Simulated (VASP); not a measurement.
Wanted: the native input for a VASP 6.6.1 run.

| Quantity | Value |
| --- | --- |
| Task | single point |
| Functional | RPBE |
| Potentials or basis | VASP PAW PBE potentials, release 64 (Ti_sv, Te) |
| Cutoff | 520 eV |
| k mesh | 8 × 8 × 8 |
| Occupations | fermi-dirac, width 0.05 eV |
| Spin | no spin polarisation |
| Dipole correction | no |
| Further INCAR settings | ALGO = Normal; EDIFF = 1e-07; NBANDS = 16 |

The structure of TiTe lies in POSCAR:

```
TiTe
1.0
    0.0000000000      2.8529067821      2.8529067821
    2.8529067821      0.0000000000      2.8529067821
    2.8529067821      2.8529067821      0.0000000000
Ti Te
1 1
Direct
    0.5000000000      0.5000000000      0.5000000000
    0.0000000000      0.0000000000      0.0000000000
```

One way to write it, as run:

INCAR

```
ALGO = Normal
EDIFF = 1E-7
ENCUT = 520
GGA = RP
ISIF = 2
ISMEAR = -1
LASPH = True
LCHARG = False
LREAL = False
LWAVE = False
NBANDS = 16
NELM = 60
PREC = Accurate
SIGMA = 0.05
```

KPOINTS

```
k-points
0
Gamma
  8 8 8
```

Potentials or basis: VASP PAW PBE potentials, release 64 (Ti_sv, Te).

Launch:

```sh
$ cat potpaw_PBE.64/Ti_sv/POTCAR potpaw_PBE.64/Te/POTCAR > POTCAR
$ mpirun -np 1 vasp_std > vasp.out
```

Results of the run:

The pressure is 0.0 GPa and the band gap on the k mesh is zero (band 9 reaches 9.41 eV, above the bottom of band 10 at 8.34 eV).

Caveat: the PAW data sets were made with another functional, which shifts forces and pressure a little; spin-orbit coupling is left out, which moves the levels of the heavy elements.

It took 22 s on 1 thread of Intel Xeon 6975P-C, with other jobs on the host, peak memory 0.18 GiB.
